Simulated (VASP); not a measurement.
# CoPdO2 (R-3m) in VASP: further runs

The runs below take CoPdO2 through single point, relaxation of cell and atoms, with PBEsol.

Program: VASP 6.6.1. These are calculated values, not measurements. Logs are shortened: lines on timing, memory, paths and dates and some standing lists are left out, and cuts for length are marked.

## (1) The cell of the first run

Symmetry: R-3m, No. 166, trigonal system. Conventional cell: a = 2.845 Å, b = 2.845 Å, c = 17.880 Å, α = 90.00°, β = 90.00°, γ = 120.00°. Within 2.5 Å of Co (site symmetry -3m) lie 6 O at 1.91 Å. Within 2.7 Å of Pd (site symmetry -3m) lie 2 O at 2.01 Å. O (site symmetry 3m) has 3 Co at 1.91 Å and 1 Pd at 2.01 Å within 2.5 Å.

## (2) Single point, PBEsol, collinear spin, ferromagnetic start

Contents of INCAR:

```
SYSTEM = CoPdO2
PREC = Accurate
ENCUT = 520
EDIFF = 1E-7
ISMEAR = 0
SIGMA = 0.1
LREAL = .False.
LASPH = .True.
NELM = 150
ALGO = Normal
ISIF = 2
LWAVE = .False.
LCHARG = .False.
ISPIN = 2
MAGMOM = 3 0 0 0
LORBIT = 11
LMAXMIX = 4
GGA = PS
NBANDS = 28
```

Contents of KPOINTS:

```
Automatic mesh
0
Gamma
  9 9 9
  0 0 0
```

Contents of POSCAR:

```
CoPdO2
1.0
    1.4224995077      0.8212804737      5.9600000000
   -1.4224995077      0.8212804737      5.9600000000
    0.0000000000     -1.6425609474      5.9600000000
Co Pd O
1 1 2
Direct
    0.5000000000      0.5000000000      0.5000000000
    0.0000000000      0.0000000000      0.0000000000
    0.1121500000      0.1121500000      0.1121500000
    0.8878500000      0.8878500000      0.8878500000
```

Potentials or basis: VASP PAW PBE potentials, release 64 (Co, Pd, O).

Run with:

```
$ cat potpaw_PBE.64/Co/POTCAR potpaw_PBE.64/Pd/POTCAR potpaw_PBE.64/O/POTCAR > POTCAR
$ mpirun -np 1 vasp_std > vasp.out
```

OUTCAR:

```text
SYSTEM = CoPdO2
   PREC = Accurate
   ENCUT = 520
   EDIFF = 1E-7
   ISMEAR = 0
   LREAL = .False.
   LASPH = .True.
   NELM = 150
   ISIF = 2
   ISPIN = 2
   LORBIT = 11
   GGA = PS

 ion  position               nearest neighbor table
   1  0.500  0.500  0.500-   3 1.91   3 1.91   4 1.91   4 1.91   3 1.91   4 1.91
   2  0.000  0.000  0.000-   3 2.01   4 2.01
   3  0.112  0.112  0.112-   1 1.91   1 1.91   1 1.91   2 2.01
   4  0.888  0.888  0.888-   1 1.91   1 1.91   1 1.91   2 2.01

  LATTYP: Found a trigonal (rhomboedric) cell.
 ALAT       =     6.1822007785
 COS(alpha) =     0.8941116858

  Lattice vectors:

 A1 = (   1.4224995077,   0.8212804737,   5.9600000000)
 A2 = (  -1.4224995077,   0.8212804737,   5.9600000000)
 A3 = (   0.0000000000,  -1.6425609474,   5.9600000000)

Analysis of symmetry for initial positions (statically):
=====================================================================
 Subroutine PRICEL returns:
 Original cell was already a primitive cell.

 Routine SETGRP: Setting up the symmetry group for a
 trigonal (rhombohedral) supercell.

 Subroutine GETGRP returns: Found 12 space group operations
 (whereof 12 operations were pure point group operations)
 out of a pool of 12 trial point group operations.

The static configuration has the point symmetry D_3d.

Analysis of symmetry for dynamics (positions and initial velocities):
=====================================================================
 Subroutine PRICEL returns:
 Original cell was already a primitive cell.

 Routine SETGRP: Setting up the symmetry group for a
 trigonal (rhombohedral) supercell.

 Subroutine GETGRP returns: Found 12 space group operations
 (whereof 12 operations were pure point group operations)
 out of a pool of 12 trial point group operations.

The dynamic configuration has the point symmetry D_3d.

Analysis of structural, dynamic, and magnetic symmetry:
=====================================================================
 Subroutine PRICEL returns:
 Original cell was already a primitive cell.

 Routine SETGRP: Setting up the symmetry group for a
 trigonal (rhombohedral) supercell.

 Subroutine GETGRP returns: Found 12 space group operations
 (whereof 12 operations were pure point group operations)
 out of a pool of 12 trial point group operations.

The overall configuration has the point symmetry D_3d.

 Subroutine INISYM returns: Found 12 space group operations
 (whereof 12 operations are pure point group operations),
 and found     1 'primitive' translations

----------------------------------------------------------------------------------------

                                     Primitive cell

  volume of cell :      41.7774

  direct lattice vectors                    reciprocal lattice vectors
     1.422499508  0.821280474  5.960000000     0.351493971  0.202935138  0.055928412
    -1.422499508  0.821280474  5.960000000    -0.351493971  0.202935138  0.055928412
     0.000000000 -1.642560947  5.960000000     0.000000000 -0.405870277  0.055928412

  length of vectors
     6.182200779  6.182200779  6.182200779     0.409705588  0.409705588  0.409705588

  position of ions in fractional coordinates (direct lattice)
     0.500000000  0.500000000  0.500000000
     0.000000000  0.000000000  0.000000000
     0.112150000  0.112150000  0.112150000
     0.887850000  0.887850000  0.887850000

  ion indices of the primitive-cell ions
   primitive index   ion index
                 1           1
                 2           2
                 3           3
                 4           4

----------------------------------------------------------------------------------------

 KPOINTS: Automatic mesh

Automatic generation of k-mesh.
 Grid dimensions read from file:
 generate k-points for:    9    9    9

 Generating k-lattice:

  Cartesian coordinates                     Fractional coordinates (reciprocal lattice)
     0.039054886  0.022548349  0.006214268     0.111111111 -0.000000000  0.000000000
    -0.039054886  0.022548349  0.006214268    -0.000000000  0.111111111  0.000000000
     0.000000000 -0.045096697  0.006214268     0.000000000  0.000000000  0.111111111

  Length of vectors
     0.045522843  0.045522843  0.045522843

  Shift w.r.t. Gamma in fractional coordinates (k-lattice)
     0.000000000  0.000000000  0.000000000

 Subroutine IBZKPT returns following result:
 ===========================================

 Found     85 irreducible k-points:

 Following reciprocal coordinates:
            Coordinates               Weight
  0.000000  0.000000  0.000000      1.000000
  0.111111 -0.000000 -0.000000      6.000000
  0.222222 -0.000000 -0.000000      6.000000
  0.333333 -0.000000  0.000000      6.000000
  0.444444 -0.000000 -0.000000      6.000000
  0.111111  0.111111 -0.000000      6.000000
[... 16 lines left out ...]
 -0.333333  0.333333  0.000000      6.000000
  0.444444  0.444444 -0.000000      6.000000
 [... further k-points ...]
   k-points           NKPTS =     85   k-points in BZ     NKDIM =     85   number of bands    NBANDS=     28
   number of dos      NEDOS =    301   number of ions     NIONS =      4
   total plane-waves  NPLWV = 110592
   dimension x,y,z NGX =    48 NGY =   48 NGZ =   48
   dimension x,y,z NGXF=    96 NGYF=   96 NGZF=   96
   ions per type =               1   1   2
   NGX,Y,Z   is equivalent  to a cutoff of  12.91, 12.91, 12.91 a.u.
   NGXF,Y,Z  is equivalent  to a cutoff of  25.82, 25.82, 25.82 a.u.
 SYSTEM =  CoPdO2
   PREC   = accura    normal or accurate (medium, high low for compatibility)
   ISTART =      0    job   : 0-new  1-cont  2-samecut
   ICHARG =      2    charge: 1-file 2-atom 10-const
   ISPIN  =      2    spin polarized calculation?
   LNONCOLLINEAR =      F non collinear calculations
   LSORBIT =      F    spin-orbit coupling
   LASPH  =      T    aspherical Exc in radial PAW
   ENCUT  =  520.0 eV  38.22 Ry    6.18 a.u.  11.49 11.49 11.49*2*pi/ulx,y,z
   NELM   =    150;   NELMIN=  2; NELMDL= -5     # of ELM steps
   EDIFF  = 0.1E-06   stopping-criterion for ELM
   LREAL  =      F    real-space projection
   EDIFFG = 0.1E-05   stopping-criterion for IOM
   NSW    =      0    number of steps for IOM
   IBRION =     -1    ionic relax: 0-MD 1-quasi-New 2-CG
   NFREE  =      0    steps in history (QN), initial steepest desc. (CG)
   ISIF   =      2    stress and relaxation
   ISYM   =      2    0-nonsym 1-usesym 2-fastsym
   POTIM  = 0.5000    time-step for ionic-motion
   TEBEG  =    0.0;   TEEND  =   0.0 temperature during run
   PSTRESS=    0.0 pullay stress
   NELECT =      31.0000    total number of electrons
   NUPDOWN=      -1.0000    fix difference up-down
   EMIN   =  10.00;   EMAX   =-10.00  energy-range for DOS
   EFERMI =   0.00;   METHOD = LEGACY
   ISMEAR =     0;   SIGMA  =   0.10  broadening in eV -4-tet -1-fermi 0-gaus
   EFERMI_NEDOS =   21; number of points for ismear=-14 and -15
   IALGO  =     38    algorithm
   IMIX   =      4    mixing-type and parameters
     AMIX     =   0.40;   BMIX     =  1.00
     AMIX_MAG =   1.60;   BMIX_MAG =  1.00
  volume/ion in A,a.u.               =      10.44        70.48
  Fermi-wavevector in a.u.,A,eV,Ry     =   1.482114  2.800790 29.887410  2.196663
  Thomas-Fermi vector in A             =   2.595941
   LORBIT       =     11    0 simple, 1 ext, 2 COOP (PROOUT), +10 PAW based schemes
   GGA     = PS    functional components
   LHFCALC =     F    Hartree Fock is set to
   AEXX    =    0.0000 exact exchange contribution
   IVDW    =     0    specifies the selected vdW correction
   LEPSILON=     F    determine dielectric tensor
   LRPA    =     F    only Hartree local field effects (RPA)
 spin polarized calculation
 Gauss-broadening in eV      SIGMA  =   0.10
  energy-cutoff  :      520.00
  volume of cell :       41.78
 maximum number of plane-waves:      1143
 NGX is ok and might be reduce to    48
   NGX = 23   NGY = 23   NGZ = 23

 number of electron      30.9999998 magnetization       0.0000503

 number of electron      30.9999998 magnetization      -0.0000296

 Free energy of the ion-electron system (eV)
  ---------------------------------------------------
  ext. energy  EPLUGINS =         0.00000000
  ---------------------------------------------------
  free energy    TOTEN  =       -27.73677881 eV

  energy without entropy =      -27.73124932  energy(sigma->0) =      -27.73401407

 E-fermi :   7.6147     XC(G=0): -12.6545

 val. band max:        7.6124041371   @ k =  -0.4444  -0.4444   0.1111
 cond. band min:       7.6247170371   @ k =  -0.2222  -0.3333   0.1111
 fundamental gap:      0.0123129000
 Fermi energy:         7.6147384553

 spin component 1

 k-point     1 :       0.0000    0.0000    0.0000
  band No.  band energies     occupation
      1     -13.3028      1.00000
      2     -11.4515      1.00000
      3      -1.0343      1.00000
      4       1.5117      1.00000
      5       1.5117      1.00000
      6       2.3946      1.00000
[... 19 lines left out ...]
     26      26.3380      0.00000
     27      28.9531      0.00000

 k-point     2 :       0.1111   -0.0000   -0.0000
  band No.  band energies     occupation
      1     -13.1623      1.00000
      2     -11.4395      1.00000
      3      -0.8762      1.00000
      4       1.1749      1.00000
      5       1.5815      1.00000
      6       2.6200      1.00000
[... 19 lines left out ...]
     26      25.8632      0.00000
     27      28.0725      0.00000

 k-point     3 :       0.2222   -0.0000   -0.0000
  band No.  band energies     occupation
      1     -12.7814      1.00000
      2     -11.4165      1.00000
      3      -0.4710      1.00000
      4       0.6514      1.00000
      5       1.7590      1.00000
      6       2.3374      1.00000
[... 594 lines left out ...]
      1     -11.6434      1.00000
      2     -11.4545      1.00000
      3       0.2522      1.00000
      4       0.6651      1.00000
      5       0.9184      1.00000
      6       1.3911      1.00000
[... 19 lines left out ...]
     26      23.0229      0.00000
     27      24.8869      0.00000

 k-point    24 :       0.4444    0.4444   -0.0000
  band No.  band energies     occupation
      1     -11.8285      1.00000
      2     -11.5298      1.00000
      3      -0.6157      1.00000
      4       0.9316      1.00000
      5       1.0048      1.00000
      6       1.9109      1.00000
[... 19 lines left out ...]
     26      23.0008      0.00000
     27      24.5265      0.00000

 [... further k-points ...]

 spin component 2

 k-point     1 :       0.0000    0.0000    0.0000
  band No.  band energies     occupation
      1     -13.3028      1.00000
      2     -11.4515      1.00000
      3      -1.0343      1.00000
      4       1.5117      1.00000
      5       1.5117      1.00000
      6       2.3946      1.00000
[... 19 lines left out ...]
     26      26.3379      0.00000
     27      28.9531      0.00000

 k-point     2 :       0.1111   -0.0000   -0.0000
  band No.  band energies     occupation
      1     -13.1623      1.00000
      2     -11.4395      1.00000
      3      -0.8762      1.00000
      4       1.1749      1.00000
      5       1.5815      1.00000
      6       2.6200      1.00000
[... 19 lines left out ...]
     26      25.8632      0.00000
     27      28.0724      0.00000

 k-point     3 :       0.2222   -0.0000   -0.0000
  band No.  band energies     occupation
      1     -12.7814      1.00000
      2     -11.4165      1.00000
      3      -0.4710      1.00000
      4       0.6514      1.00000
      5       1.7590      1.00000
      6       2.3374      1.00000
[... 594 lines left out ...]
      1     -11.6434      1.00000
      2     -11.4545      1.00000
      3       0.2522      1.00000
      4       0.6651      1.00000
      5       0.9184      1.00000
      6       1.3911      1.00000
[... 19 lines left out ...]
     26      23.0229      0.00000
     27      24.8868      0.00000

 k-point    24 :       0.4444    0.4444   -0.0000
  band No.  band energies     occupation
      1     -11.8285      1.00000
      2     -11.5298      1.00000
      3      -0.6157      1.00000
      4       0.9316      1.00000
      5       1.0048      1.00000
      6       1.9109      1.00000
[... 19 lines left out ...]
     26      23.0008      0.00000
     27      24.5265      0.00000

 [... further k-points ...]

 [bands above 27 left out]

------------------------ aborting loop because EDIFF is reached ----------------------------------------

  FORCE on cell =-STRESS in cart. coord.  units (eV):
  Direction    XX          YY          ZZ          XY          YZ          ZX
  --------------------------------------------------------------------------------------
  -------------------------------------------------------------------------------------
  Total       -1.9543428     -1.9543428     -2.6384259     -0.0000000      0.0000000      0.0000000
  in kB      -74.9497526    -74.9497526   -101.1845846     -0.0000000      0.0000000      0.0000000
  external PRESSURE =     -83.6946966 kB  Pullay stress =       0.0000000 kB

 VOLUME and BASIS-vectors are now :
 -----------------------------------------------------------------------------
  energy-cutoff  :      520.00
  volume of cell :       41.78
      direct lattice vectors                 reciprocal lattice vectors
     1.422499508  0.821280474  5.960000000     0.351493971  0.202935138  0.055928412
    -1.422499508  0.821280474  5.960000000    -0.351493971  0.202935138  0.055928412
     0.000000000 -1.642560947  5.960000000     0.000000000 -0.405870277  0.055928412

 POSITION                                       TOTAL-FORCE (eV/Angst)
 -----------------------------------------------------------------------------------
      0.00000      0.00000      8.94000        -0.000000      0.000000      0.000000
      0.00000      0.00000      0.00000         0.000000      0.000000      0.000000
      0.00000      0.00000      2.00524         0.000000      0.000000      0.249559
      0.00000      0.00000     15.87476         0.000000      0.000000     -0.249559
 -----------------------------------------------------------------------------------
    total drift:                               -0.000000     -0.000000      0.000000

  FREE ENERGIE OF THE ION-ELECTRON SYSTEM (eV)
  ---------------------------------------------------
  free  energy   TOTEN  =       -27.7367788070 eV

  energy  without entropy=      -27.7312493234  energy(sigma->0) =      -27.73401407

 total charge

# of ion       s       p       d       tot
------------------------------------------
    1        0.427   0.652   7.329   8.409
    2        0.463   0.461   8.439   9.363
    3        1.555   3.410   0.000   4.964
    4        1.555   3.410   0.000   4.964
--------------------------------------------------
tot          4.000   7.933  15.768  27.701

 magnetization (x)

# of ion       s       p       d       tot
------------------------------------------
    1        0.000   0.000  -0.000   0.000
    2       -0.000  -0.000  -0.000  -0.000
    3        0.000   0.000   0.000   0.000
    4        0.000   0.000   0.000   0.000
--------------------------------------------------
tot         -0.000  -0.000  -0.000  -0.000
```

Wall time 7.6 min (1 thread of Intel Xeon 6975P-C (Granite Rapids), shared host); peak memory 0.51 GiB.

What came out:

- Free energy: -27.7368 eV
- Pressure: -8.4 GPa
- Largest force: 0.250 eV/Å
- Net moment: 0.00 μB per cell
- Valence electrons inside the program's atomic spheres: Co 8.41; Pd 9.36; O 4.96

Forces in eV/Å, atoms in the order of the input:
```
Co   0.000  0.000  0.000
Pd   0.000  0.000  0.000
O    0.000  0.000  0.250
O    0.000  0.000 -0.250
```

Stress tensor (GPa, compression positive):
```
 -7.49   0.00   0.00
  0.00  -7.49   0.00
  0.00   0.00 -10.12
```

Levels at points of the mesh, in eV from the Fermi level:
Spin up:
| k point | band 14 | band 15 | band 16 | band 17 | band 18 | band 19 |
| --- | --- | --- | --- | --- | --- | --- |
| (0.00, 0.00, 0.00) | -1.53 | -1.53 | -1.06 | 1.92 | 1.92 | 2.72 |
Spin down:
```
           k point  band 13  band 14  band 15  band 16  band 17  band 18  band 19  band 20
(0.00, 0.00, 0.00)    -1.77    -1.53    -1.53    -1.06     1.92     1.92     2.72     6.18
```

Caveat: the starting moments collapsed, and a magnetic state may lie lower; the PAW data sets were made with another functional, which shifts forces and pressure a little; semilocal functionals often make such compounds metallic where correlation or magnetic order opens a gap, which also shifts bond lengths. With open d or f shells a metallic result of PBEsol can be an artefact of self-interaction; +U or a hybrid may open a gap.

## (3) Single point, PBEsol

This run uses another cell than the first one, of 10.09 Å³/atom, 0.966 times its volume.

Contents of INCAR:

```
SYSTEM = CoPdO2
PREC = Accurate
ENCUT = 520
EDIFF = 1E-6
ISMEAR = 0
SIGMA = 0.1
LREAL = .FALSE.
LASPH = .TRUE.
NELM = 100
ALGO = Normal
ISIF = 2
LWAVE = .FALSE.
LCHARG = .TRUE.
GGA = PS
LELF = .TRUE.
LVHAR = .TRUE.
NBANDS = 24
```

Contents of KPOINTS:

```
regular mesh
0
G
  9 9 9
  0 0 0
```

Contents of POSCAR:

```
CoPdO2
1.0
    1.4073991836      0.8125622975      5.8814634908
   -1.4073991836      0.8125622975      5.8814634908
    0.0000000000     -1.6251245950      5.8814634908
Co Pd O
1 1 2
Direct
    0.5000000000      0.5000000000      0.5000000000
    0.0000000000      0.0000000000      0.0000000000
    0.1125343146      0.1125343146      0.1125343146
    0.8874656854      0.8874656854      0.8874656854
```

Potentials or basis: VASP PAW PBE potentials, release 64 (Co, Pd, O).

Run with:

```
$ cat potpaw_PBE.64/Co/POTCAR potpaw_PBE.64/Pd/POTCAR potpaw_PBE.64/O/POTCAR > POTCAR
$ mpirun -np 1 vasp_std > vasp.out
```

It took 3.5 min on 1 thread of Intel Xeon 6975P-C (Granite Rapids), shared host; peak memory 0.36 GiB.

It converged, with:

| Quantity | Value |
| --- | --- |
| Free energy | -27.7767 eV |
| Pressure | -0.3 GPa |
| Largest force | 0.031 eV/Å |

Forces on the atoms (eV/Å):
```
Co   0.000  0.000  0.000
Pd   0.000  0.000  0.000
O    0.000  0.000 -0.031
O    0.000  0.000  0.031
```

Stress tensor (GPa, compression positive):
```
-0.23  0.00  0.00
 0.00 -0.23  0.00
 0.00  0.00 -0.44
```

Levels at points of the mesh, in eV from the Fermi level:
```tsv
k point	band 12	band 13	band 14	band 15	band 16	band 17	band 18	band 19	band 20	band 21
(0.00, 0.00, 0.00)	-1.91	-1.91	-1.65	-1.65	-1.14	1.99	1.99	2.84	6.16	9.36
```

Caveat: the PAW data sets were made with another functional, which shifts forces and pressure a little; an odd number of electrons without spin polarisation forces a metal; a magnetic or distorted state may lie lower; the run has no spin polarisation; semilocal functionals often make such compounds metallic where correlation or magnetic order opens a gap, which also shifts bond lengths.

[end of part 1 of 3]
